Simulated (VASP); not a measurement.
# CoO (R-3m) in VASP: further runs

CoO is run at these levels: PBE; tasks: single point.

Everything below comes from runs of VASP 6.6.1. Logs are shortened: lines on timing, memory, paths and dates and some standing lists are left out, and cuts for length are marked.

## Step 1: The cell of the first run

It takes space group R-3m (No. 166, trigonal). Conventional cell: a = 3.011 Å, b = 3.011 Å, c = 7.320 Å, α = 90.00°, β = 90.00°, γ = 120.00°. Within 2.8 Å of Co (site symmetry -3m) lie 6 O at 2.12 Å. Within 2.8 Å of O (site symmetry -3m) lie 6 Co at 2.12 Å.

## Step 2: Single point, PBE

Input file INCAR:

```
  ALGO = Normal
  EDIFF = 1E-6
  ENCUT = 520
  GGA = PE
  ISIF = 2
  ISMEAR = -1
  LASPH = T
  LCHARG = T
  LELF = T
  LREAL = F
  LVHAR = T
  LWAVE = F
  NBANDS = 14
  NELM = 80
  PREC = Accurate
  SIGMA = 0.02
```

Input file KPOINTS:

```
k-points
0
Gamma
  16 16 16
```

Input file POSCAR:

```
CoO
1.0
    1.5054695445      0.8691832468      2.4399269062
   -1.5054695445      0.8691832468      2.4399269062
    0.0000000000     -1.7383664936      2.4399269062
Co O
1 1
Direct
    0.0000000000      0.0000000000      0.0000000000
    0.5000000000      0.5000000000      0.5000000000
```

Potentials or basis: VASP PAW PBE potentials, release 64 (Co, O).

Started as:

```bash
$ cat potpaw_PBE.64/Co/POTCAR potpaw_PBE.64/O/POTCAR > POTCAR
$ mpirun -np 1 vasp_std > vasp.out
```

OUTCAR:

```text
EDIFF = 1E-6
   ENCUT = 520
   GGA = PE
   ISIF = 2
   ISMEAR = -1
   LASPH = T
   LREAL = F
   NELM = 80
   PREC = Accurate

 ion  position               nearest neighbor table
   1  0.000  0.000  0.000-   2 2.12   2 2.12   2 2.12   2 2.12   2 2.12   2 2.12
   2  0.500  0.500  0.500-   1 2.12   1 2.12   1 2.12   1 2.12   1 2.12   1 2.12

  LATTYP: Found a trigonal (rhomboedric) cell.
 ALAT       =     2.9958573687
 COS(alpha) =     0.4949531368

  Lattice vectors:

 A1 = (   1.5054695445,   0.8691832468,   2.4399269062)
 A2 = (  -1.5054695445,   0.8691832468,   2.4399269062)
 A3 = (   0.0000000000,  -1.7383664936,   2.4399269062)

Analysis of symmetry for initial positions (statically):
=====================================================================
 Subroutine PRICEL returns:
 Original cell was already a primitive cell.

 Routine SETGRP: Setting up the symmetry group for a
 trigonal (rhombohedral) supercell.

 Subroutine GETGRP returns: Found 12 space group operations
 (whereof 12 operations were pure point group operations)
 out of a pool of 12 trial point group operations.

The static configuration has the point symmetry D_3d.

Analysis of symmetry for dynamics (positions and initial velocities):
=====================================================================
 Subroutine PRICEL returns:
 Original cell was already a primitive cell.

 Routine SETGRP: Setting up the symmetry group for a
 trigonal (rhombohedral) supercell.

 Subroutine GETGRP returns: Found 12 space group operations
 (whereof 12 operations were pure point group operations)
 out of a pool of 12 trial point group operations.

The dynamic configuration has the point symmetry D_3d.

 Subroutine INISYM returns: Found 12 space group operations
 (whereof 12 operations are pure point group operations),
 and found     1 'primitive' translations

----------------------------------------------------------------------------------------

                                     Primitive cell

  volume of cell :      19.1563

  direct lattice vectors                    reciprocal lattice vectors
     1.505469544  0.869183247  2.439926906     0.332122295  0.191750896  0.136616114
    -1.505469544  0.869183247  2.439926906    -0.332122295  0.191750896  0.136616114
     0.000000000 -1.738366494  2.439926906     0.000000000 -0.383501793  0.136616114

[... 85 lines left out ...]
   EDIFFG = 0.1E-04   stopping-criterion for IOM
   NSW    =      0    number of steps for IOM
   IBRION =     -1    ionic relax: 0-MD 1-quasi-New 2-CG
   NFREE  =      0    steps in history (QN), initial steepest desc. (CG)
   ISIF   =      2    stress and relaxation
   ISYM   =      2    0-nonsym 1-usesym 2-fastsym
   POTIM  = 0.5000    time-step for ionic-motion
   TEBEG  =    0.0;   TEEND  =   0.0 temperature during run
   PSTRESS=    0.0 pullay stress
   NELECT =      15.0000    total number of electrons
   NUPDOWN=      -1.0000    fix difference up-down
   EMIN   =  10.00;   EMAX   =-10.00  energy-range for DOS
   EFERMI =   0.00;   METHOD = LEGACY
   ISMEAR =    -1;   SIGMA  =   0.02  broadening in eV -4-tet -1-fermi 0-gaus
   EFERMI_NEDOS =   21; number of points for ismear=-14 and -15
   IALGO  =     38    algorithm
   IMIX   =      4    mixing-type and parameters
     AMIX     =   0.40;   BMIX     =  1.00
     AMIX_MAG =   1.60;   BMIX_MAG =  1.00
  volume/ion in A,a.u.               =       9.58        64.64
  Fermi-wavevector in a.u.,A,eV,Ry     =   1.508927  2.851458 30.978555  2.276860
  Thomas-Fermi vector in A             =   2.619316
   LORBIT       =      0    0 simple, 1 ext, 2 COOP (PROOUT), +10 PAW based schemes
   GGA     = PE    functional components
   LHFCALC =     F    Hartree Fock is set to
   AEXX    =    0.0000 exact exchange contribution
   IVDW    =     0    specifies the selected vdW correction
   LEPSILON=     F    determine dielectric tensor
   LRPA    =     F    only Hartree local field effects (RPA)
 non-spin polarized calculation
  energy-cutoff  :      520.00
  volume of cell :       19.16
 maximum number of plane-waves:       534
 NGX is ok and might be reduce to    24
   NGX = 11   NGY = 11   NGZ = 11

 number of electron      15.0000006 magnetization

 Free energy of the ion-electron system (eV)
  ---------------------------------------------------
  ext. energy  EPLUGINS =         0.00000000
  ---------------------------------------------------
  free energy    TOTEN  =       -12.59674999 eV

  energy without entropy =      -12.59207808  energy(sigma->0) =      -12.59441403

 E-fermi :   7.8397     XC(G=0): -12.4692

 val. band max:        7.8379905407   @ k =  -0.3750   0.3750   0.1250
 cond. band min:       7.8410186376   @ k =  -0.2500   0.5000   0.1250
 fundamental gap:      0.0030280968
 Fermi energy:         7.8397251854

 k-point     1 :       0.0000    0.0000    0.0000
  band No.  band energies     occupation
      1     -12.5531      2.00000
      2       4.4765      2.00000
      3       4.4765      2.00000
      4       4.5232      2.00000
      5       6.4427      2.00000
      6       6.4427      2.00000
      7       6.4792      2.00000
      8       6.8312      2.00000
      9       6.8312      2.00000
     10       9.2134      0.00000
     11      24.9331      0.00000
     12      26.5095      0.00000
     13      26.5095      0.00000
     14      26.7120      0.00000
[... 377 lines left out ...]
      1     -12.4502      2.00000
      2       3.7001      2.00000
      3       4.0906      2.00000
      4       4.2609      2.00000
      5       6.5169      2.00000
      6       6.5834      2.00000
      7       6.6512      2.00000
      8       7.0064      2.00000
      9       7.3515      2.00000
     10       9.8832      0.00000
     11      23.3290      0.00000
     12      25.5005      0.00000
     13      26.7862      0.00000
     14      27.5956      0.00000

 [... further k-points ...]
[... 5 lines left out ...]
  --------------------------------------------------------------------------------------
  -------------------------------------------------------------------------------------
  Total       -2.2440033     -2.2440033     -2.1661474      0.0000000      0.0000000     -0.0000000
  in kB     -187.6820259   -187.6820259   -181.1703844      0.0000000      0.0000000     -0.0000000
  external PRESSURE =    -185.5114787 kB  Pullay stress =       0.0000000 kB

 VOLUME and BASIS-vectors are now :
 -----------------------------------------------------------------------------
  energy-cutoff  :      520.00
  volume of cell :       19.16
      direct lattice vectors                 reciprocal lattice vectors
     1.505469544  0.869183247  2.439926906     0.332122295  0.191750896  0.136616114
    -1.505469544  0.869183247  2.439926906    -0.332122295  0.191750896  0.136616114
     0.000000000 -1.738366494  2.439926906     0.000000000 -0.383501793  0.136616114

 POSITION                                       TOTAL-FORCE (eV/Angst)
 -----------------------------------------------------------------------------------
      0.00000      0.00000      0.00000         0.000000     -0.000000      0.000000
      0.00000      0.00000      3.65989        -0.000000      0.000000      0.000000
 -----------------------------------------------------------------------------------
    total drift:                               -0.000000      0.000000     -0.000000

  FREE ENERGIE OF THE ION-ELECTRON SYSTEM (eV)
  ---------------------------------------------------
  free  energy   TOTEN  =       -12.5967499865 eV

  energy  without entropy=      -12.5920780811  energy(sigma->0) =      -12.59441403
```

OSZICAR:

```text
N       E                     dE             d eps       ncg     rms          rms(c)
DAV:   1     0.773214749061E+02    0.77321E+02   -0.70015E+03 12082   0.123E+03
DAV:   2    -0.100951435547E+02   -0.87417E+02   -0.76831E+02 12996   0.253E+02
DAV:   3    -0.147044417641E+02   -0.46093E+01   -0.44606E+01 13002   0.648E+01
DAV:   4    -0.147605326856E+02   -0.56091E-01   -0.56022E-01 13726   0.697E+00
DAV:   5    -0.147620905064E+02   -0.15578E-02   -0.15577E-02 13698   0.118E+00    0.124E+01
DAV:   6    -0.146810460297E+02    0.81044E-01   -0.18566E+01 12022   0.683E+01    0.157E+01
DAV:   7    -0.126805552911E+02    0.20005E+01   -0.12104E+01 11914   0.631E+01    0.476E+00
DAV:   8    -0.125929055087E+02    0.87650E-01   -0.54866E-01 14196   0.108E+01    0.158E+00
DAV:   9    -0.125993041630E+02   -0.63987E-02   -0.32477E-02 12878   0.179E+00    0.408E-01
DAV:  10    -0.125967403025E+02    0.25639E-02   -0.10017E-02 13690   0.191E+00    0.955E-02
DAV:  11    -0.125968638798E+02   -0.12358E-03   -0.59424E-04 12162   0.236E-01    0.979E-02
DAV:  12    -0.125967491878E+02    0.11469E-03   -0.24063E-04 15780   0.263E-01    0.792E-03
DAV:  13    -0.125967501458E+02   -0.95799E-06   -0.23974E-05 15782   0.595E-02    0.535E-03
DAV:  14    -0.125967499865E+02    0.15928E-06   -0.13347E-06  7160   0.198E-02
   1 F= -.12596750E+02 E0= -.12594414E+02  d E =-.467191E-02
```

stdout:

```text
POSCAR found type information on POSCAR CoO
 POSCAR found :  2 types and       2 ions
 scaLAPACK will be used
 LDA part: xc-table for (Slater+PW92), standard interpolation
 POSCAR, INCAR and KPOINTS ok, starting setup
 FFT: planning ... GRIDC
 FFT: planning ... GRID_SOFT
 FFT: planning ... GRID
 WAVECAR not read
 entering main loop
```

Wall time 34 s (1 thread of Intel Xeon 6975P-C (Granite Rapids), shared host); peak memory 0.23 GiB.

Results:

```
Free energy : -12.5967 eV
Pressure    : -18.6 GPa
```

Caveat: an odd number of electrons without spin polarisation forces a metal; a magnetic or distorted state may lie lower; the run has no spin polarisation; semilocal functionals often make such compounds metallic where correlation or magnetic order opens a gap, which also shifts bond lengths. With open d or f shells a metallic result of PBE can be an artefact of self-interaction; +U or a hybrid may open a gap.

## Step 3: Single point, PBE, collinear spin, ferromagnetic start

Input file INCAR:

```
SYSTEM = CoO
  PREC = Accurate
  ENCUT = 520
  EDIFF = 1E-6
  ISMEAR = -1
  SIGMA = 0.02
  LREAL = .False.
  LASPH = .True.
  NELM = 150
  ALGO = Normal
  ISIF = 2
  LWAVE = .False.
  LCHARG = .False.
  ISPIN = 2
  MAGMOM = 2 0
  LORBIT = 11
  LMAXMIX = 4
  GGA = PE
  NBANDS = 18
```

Input file KPOINTS:

```
Automatic mesh
0
Gamma
  16 16 16
  0 0 0
```

POSCAR is that of step 2.

Potentials or basis: VASP PAW PBE potentials, release 64 (Co, O).

Started as:

```bash
$ cat potpaw_PBE.64/Co/POTCAR potpaw_PBE.64/O/POTCAR > POTCAR
$ mpirun -np 1 vasp_std > vasp.out
```

Wall time 91 s (1 thread of Intel Xeon 6975P-C (Granite Rapids), shared host); peak memory 0.33 GiB.

It converged, with:

```yaml
Free_energy: -13.0490 eV
Pressure: -0.5 GPa
Net_moment: 2.91 μB per cell
Site_moments: Co +2.56; O +0.30 μB
Valence_electrons_inside_the_program's_atomic_spheres: Co 7.81; O 4.99
```

Stress tensor (GPa, compression positive):
```
-0.32  0.00  0.00
 0.00 -0.32  0.00
 0.00  0.00 -0.99
```

Levels at points of the mesh, in eV from the Fermi level:
Spin up:
```
           k point  band 6  band 7  band 8  band 9  band 10  band 11  band 12  band 13
(0.00, 0.00, 0.00)   -3.12   -3.11   -3.11   -3.05     1.05    16.89    18.13    18.13
(0.50, 0.00, 0.00)   -2.34   -1.82    0.11    0.12     5.11     9.40    13.49    13.59
(0.50, 0.50, 0.00)   -2.93   -2.41   -2.09   -2.06     5.93     9.88    11.72    15.80
(0.50, 0.50, 0.50)   -2.36   -1.77    0.13    0.13     5.05     9.51    13.39    13.39
```
Spin down:
```tsv
k point	band 3	band 4	band 5	band 6	band 7	band 8	band 9	band 10
(0.00, 0.00, 0.00)	-2.60	-2.55	-1.12	-1.12	-1.11	0.05	0.05	1.59
(0.50, 0.00, 0.00)	-4.68	-4.64	-0.15	-0.13	0.18	2.71	2.73	5.39
(0.50, 0.50, 0.00)	-3.87	-3.82	-2.25	0.11	0.13	0.53	1.00	6.78
(0.50, 0.50, 0.50)	-4.71	-4.71	-0.11	-0.11	0.18	2.73	2.73	5.33
```

Caveat: a cell with one magnetic atom can't hold antiferromagnetic order, which such compounds often take; semilocal functionals often make such compounds metallic where correlation or magnetic order opens a gap, which also shifts bond lengths. With open d or f shells a metallic result of PBE can be an artefact of self-interaction; +U or a hybrid may open a gap.
